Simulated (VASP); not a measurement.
Set up this calculation in VASP 6.6.1, as the native input.

```yaml
Task: relaxation of cell and atoms
Functional: PBE
Potentials_or_basis: VASP PAW PBE potentials, release 64 (Re)
Cutoff: 600 eV
k_mesh: 18 × 18 × 6
Occupations: fermi-dirac, width 0.15 eV
Spin: no spin polarisation
Dipole_correction: no
Further_INCAR_settings: ALGO = Fast; EDIFF = 1e-07; IBRION = 2; EDIFFG = -0.001; NSW = 80; ISIF = 3
```

The structure of Re lies in POSCAR:

```
Re
1.0
    2.7767253403      0.0000000000      0.0000000000
   -1.3883626701      2.4047146840      0.0000000000
    0.0000000000      0.0000000000      8.9505499593
Re
4
Direct
    0.0000000000      0.0000000000      0.0000000000
    0.3333333333      0.6666666667      0.2500000000
    0.0000000000      0.0000000000      0.5000000000
    0.6666666667      0.3333333333      0.7500000000
```

The input as run:

INCAR

```
SYSTEM = Re
PREC = Accurate
ENCUT = 600
EDIFF = 1E-7
ISMEAR = -1
SIGMA = 0.15
LREAL = .False.
LASPH = .True.
NELM = 80
ALGO = Fast
ISIF = 3
LWAVE = .False.
LCHARG = .False.
GGA = PE
IBRION = 2
NSW = 80
EDIFFG = -0.001
```

KPOINTS

```
Automatic mesh
0
Gamma
  18 18 6
  0 0 0
```

Potentials or basis: VASP PAW PBE potentials, release 64 (Re).

Run with:

```bash
$ cat potpaw_PBE.64/Re/POTCAR > POTCAR
$ mpirun -np 1 vasp_std > vasp.out
```

Results of the run:

```yaml
Energy_gained_by_relaxing: 0.4 meV/atom
Ionic_steps: 11
Pressure_after_relaxing: 0.0 GPa
```

Run time: 15 min on 1 thread of Intel(R) Xeon(R) 6975P-C (Granite Rapids), on a shared host, peak memory 0.34 GiB.
